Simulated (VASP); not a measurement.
CaPd, 2 atoms in the cell. The typed cell holds 2 atoms: a = 3.534 Å, b = 3.540 Å, c = 3.472 Å, α = 89.97°, β = 91.99°, γ = 92.39°. 

| Quantity | Value |
| --- | --- |
| Program | VASP 6.6.1 |
| Task | single point |
| Functional | LDA |
| Potentials or basis | VASP PAW LDA potentials, release 64 (Ca_sv, Pd) |
| Cutoff | 520 eV |
| k mesh | 6 × 6 × 6 |
| Occupations | gaussian, width 0.1 eV |
| Spin | no spin polarisation |
| Dipole correction | no |
| Further INCAR settings | ALGO = Normal; EDIFF = 1e-07; NBANDS = 17 |

Potentials or basis: VASP PAW LDA potentials, release 64 (Ca_sv, Pd).

Run with:

```console
$ cat potpaw_LDA.64/Ca_sv/POTCAR potpaw_LDA.64/Pd/POTCAR > POTCAR
$ mpirun -np 1 vasp_std > vasp.out
```

Hardware: 1 thread of Intel(R) Xeon(R) Platinum 8259CL CPU @ 2.50GHz (Skylake/Cascade Lake), on a shared host.

Task: How long does it take, and how much memory?

Result: It took 52 s on 1 thread of Intel(R) Xeon(R) Platinum 8259CL CPU @ 2.50GHz (Skylake/Cascade Lake), with other jobs on the host, peak memory 0.21 GiB. Counts: scf iterations 13, k points 112.
